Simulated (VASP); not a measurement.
Here is a VASP 6.6.1 calculation.

Contents of POSCAR:

```
CoSn
1.0
    3.0953690000      0.0000000000      0.0000000000
    0.0000000000      3.0953690000      0.0000000000
    0.0000000000      0.0000000000      3.0953690000
Co Sn
1 1
Direct
    0.0000000000      0.0000000000      0.0000000000
    0.5000000000      0.5000000000      0.5000000000
```

INCAR.step1

```
ALGO = Normal
EDIFF = 1E-5
ENCUT = 660
GGA = PE
GGA_COMPAT = False
ISMEAR = -1
LASPH = True
LCHARG = False
LREAL = False
LWAVE = True
NBANDS = 18
NELM = 120
PREC = Accurate
SIGMA = 0.1
```

INCAR.step2

```
ALGO = Normal
EDIFF = 1E-6
ENCUT = 660
GGA_COMPAT = False
ISIF = 2
ISMEAR = -1
ISTART = 1
LASPH = True
LCHARG = False
LMIXTAU = True
LREAL = False
LWAVE = False
METAGGA = R2SCAN
NBANDS = 18
NELM = 120
PREC = Accurate
SIGMA = 0.1
```

The input KPOINTS:

```
k-points
0
Gamma
  11 11 11
```

Potentials or basis: VASP PAW PBE potentials, release 64 (Co, Sn_d).

Command:

```console
$ cat potpaw_PBE.64/Co/POTCAR potpaw_PBE.64/Sn_d/POTCAR > POTCAR
$ cp INCAR.step1 INCAR
$ mpirun -np 1 vasp_std > vasp.out
$ cp INCAR.step2 INCAR
$ mpirun -np 1 vasp_std > vasp.out
```

(1) Estimate the pressure.

(2) What does it give for the band gap on the k mesh?

Answers

(1) 1.8 GPa.

(2) zero (an odd number of electrons rules out a gap without spin polarisation).

Caveat: the PAW data sets were made with another functional, which shifts forces and pressure a little; spin-orbit coupling is left out, which moves the levels of the heavy elements; the run has no spin polarisation.

The r2SCAN single point behind this (2 atoms in its input) took 2 min (wall time) on one MPI rank of Intel Xeon Platinum 8259CL (Skylake/Cascade Lake). The host was shared with other jobs.
